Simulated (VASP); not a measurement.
## GaSb: single point with PBEsol+D3(BJ)

The system is GaSb.

```
Ga Sb
1.0
    -1.63942    2.65494    2.87652
     1.55263   -2.74174    2.91010
     1.55917    2.69506   -2.95677
Ga Sb
1 1
Direct
  0.00000 0.00000 0.00000
  0.50000 0.50000 0.00000
```

```yaml
Program: VASP 6.6.1
Task: single point
Functional: PBEsol
Dispersion: D3(BJ)
Potentials_or_basis: VASP PAW PBE potentials, release 64 (Ga_d, Sb)
Cutoff: 520 eV
k_mesh: 8 × 8 × 8
Occupations: gaussian, width 0.05 eV
Spin: no spin polarisation
```

| Property | Result |
| --- | --- |
| Pressure | -5.8 GPa |
| Band gap on the k mesh | zero (band 9 reaches 8.33 eV, above the bottom of band 10 at 4.03 eV) |
| Dispersion energy per atom | -0.381 eV |

Stress tensor (GPa, compression positive):
```
-3.14  0.38  0.68
 0.38 -7.23  0.89
 0.68  0.89 -6.94
```

Levels at points of the mesh, in eV from the Fermi level:
```csv
k point,band 5,band 6,band 7,band 8,band 9,band 10,band 11,band 12,band 13,band 14
"(0.00, 0.00, 0.00)",-14.66,-11.90,-3.17,-2.18,-1.55,3.41,5.40,6.19,7.55,8.18
"(0.50, 0.00, 0.00)",-14.66,-10.43,-7.93,-0.29,1.33,1.87,2.42,4.83,7.04,8.82
"(0.00, 0.50, 0.00)",-14.65,-7.91,-5.85,-2.05,-0.50,-0.30,1.05,2.65,3.45,9.06
"(0.50, 0.50, 0.00)",-14.65,-8.10,-5.02,-2.81,-2.11,-1.36,3.46,4.27,6.17,7.78
"(0.00, 0.00, 0.50)",-14.65,-7.82,-4.92,-3.10,-2.07,-1.77,3.25,3.54,6.85,7.06
"(0.50, 0.00, 0.50)",-14.65,-8.07,-6.06,-1.90,-0.39,-0.04,1.33,3.15,4.03,8.67
"(0.00, 0.50, 0.50)",-14.66,-10.56,-8.05,0.01,1.71,2.32,2.82,4.89,7.03,9.08
"(0.50, 0.50, 0.50)",-14.66,-9.46,-5.88,-5.05,-4.75,3.36,7.17,9.57,10.05,10.48
```

Wall time 49 s on 1 thread of Intel(R) Xeon(R) 6975P-C (Granite Rapids), with other jobs on the host, peak memory 0.35 GiB.

Caveat: the PAW data sets were made with another functional, which shifts forces and pressure a little; spin-orbit coupling is left out, which moves the levels of the heavy elements; pairwise dispersion overbinds metals, which lowers pressure and volume.
